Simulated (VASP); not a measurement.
Here is a VASP 6.6.1 calculation.

The input INCAR:

```
SYSTEM = AlN
ALGO     = Normal         ! electronic algorithm
DIPOL    = 0.5 0.5 0.366
EDIFF    = 1E-6           ! SCF threshold, eV
ENCUT    = 520            ! plane-wave cutoff, eV
GGA      = PE             ! functional
GGA_COMPAT= .False.      
IDIPOL   = 3            
ISIF     = 2              ! what is computed and relaxed
ISMEAR   = 0              ! smearing method
IVDW     = 12             ! dispersion correction
LASPH    = .True.         ! aspherical terms in the spheres
LCHARG   = .True.         ! write CHGCAR
LDIPOL   = .True.       
LELF     = .True.         ! ELF
LREAL    = .False.        ! projectors in reciprocal space
LVACPOTAV= .True.       
LVHAR    = .True.       
LWAVE    = .False.        ! write WAVECAR
NBANDS   = 16             ! bands
NELM     = 120            ! most SCF steps
NELMDL   = -8           
PREC     = Accurate       ! precision mode
SIGMA    = 0.05           ! smearing width, eV
```

Contents of KPOINTS:

```
k-points
0
Gamma
  9 9 1
  0 0 0
```

POSCAR

```
AlN
1.0
    3.1210850423      0.0000000000      0.0000000000
   -1.5605425212      2.7029389340      0.0000000000
    0.0000000000      0.0000000000     17.5000000000
Al N
2 2
Direct
    0.3333333333      0.6666666667      0.2571428571
    0.3333333333      1.1666666667      0.4742857143
    0.6666666667      0.3333333333      0.2571428571
    0.6666666667      0.8333333333      0.4742857143
```

Potentials or basis: VASP PAW PBE potentials, release 64 (Al, N).

Launch:

```console
$ cat potpaw_PBE.64/Al/POTCAR potpaw_PBE.64/N/POTCAR > POTCAR
$ mpirun -np 1 vasp_std > vasp.out
```

Estimate the dispersion energy per atom.

-0.128 eV.

Predict the largest force.

0.161 eV/Å.

Predict the band gap on the k mesh.

2.50 eV (least direct gap 3.25 eV).

Forces on the atoms (eV/Å):
```
Al   0.025  0.014  0.158
Al   0.025  0.014 -0.158
N   -0.025 -0.014 -0.020
N   -0.025 -0.014  0.020
```

Caveat: the cell differs from its parent crystal (layers slid over each other).

The PBE+D3(BJ) single point behind this (4 atoms in its input) took 73 s (wall time) on one MPI rank of Intel Xeon (Emerald Rapids). The host was shared with other jobs.
